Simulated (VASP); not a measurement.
Write the native input for VASP 6.6.1 that does the following.

| Item | Value |
| --- | --- |
| Task | single point |
| Functional | PBE |
| Potentials or basis | VASP PAW PBE potentials, release 64 (W_sv, S) |
| Cutoff | 500 eV |
| k mesh | 3 × 3 × 2 |
| Occupations | gaussian, width 0.15 eV |
| Spin | no spin polarisation |
| Dipole correction | no |
| Further INCAR settings | ALGO = Normal; EDIFF = 1e-06; NBANDS = 42 |

The structure of WS3 lies in POSCAR:

```
WS3
1.0
    6.0387502060      0.0000000000      0.0000000000
   -3.0193751030      5.2297110855      0.0000000000
    0.0000000000      0.0000000000      8.9310411011
W S
2 6
Direct
    0.3333333333      0.6666666667      0.8410771369
    0.3333333333      0.6666666667      0.1589228631
    0.9930198883      0.3280150237      0.7631511564
    0.6719849763      0.6650048646      0.7631511564
    0.3349951354      0.0069801117      0.7631511564
    0.9930198883      0.3280150237      0.2368488436
    0.6719849763      0.6650048646      0.2368488436
    0.3349951354      0.0069801117      0.2368488436
```

The cell was generated, and may not be a known phase.

The input as run:

INCAR

```
  ALGO = Normal
  EDIFF = 1E-6
  ENCUT = 500
  GGA = PE
  GGA_COMPAT = False
  ISIF = 2
  ISMEAR = 0
  LASPH = True
  LCHARG = False
  LREAL = False
  LWAVE = False
  NBANDS = 42
  NELM = 120
  PREC = Accurate
  SIGMA = 0.15
```

KPOINTS

```
k-points
0
Gamma
  3 3 2
```

Potentials or basis: VASP PAW PBE potentials, release 64 (W_sv, S).

Command:

```console
$ cat potpaw_PBE.64/W_sv/POTCAR potpaw_PBE.64/S/POTCAR > POTCAR
$ mpirun -np 1 vasp_std > vasp.out
```

It gave:

```
Pressure               : 0.2 GPa
Largest force          : 0.023 eV/Å
Band gap on the k mesh : zero (bands 32 and 33 overlap by 0.63 eV)
```

Caveat: the k points lie up to 0.40 Å⁻¹ apart, too coarse for converged energies and pressures of a metal; spin-orbit coupling is left out, which moves the levels of the heavy elements; this functional lacks dispersion, which binds layers or chains, so the pressure and a relaxed spacing across them are unreliable.

It took 2.1 min on 1 thread of Intel Xeon 8481C, with other jobs on the host, peak memory 0.41 GiB.
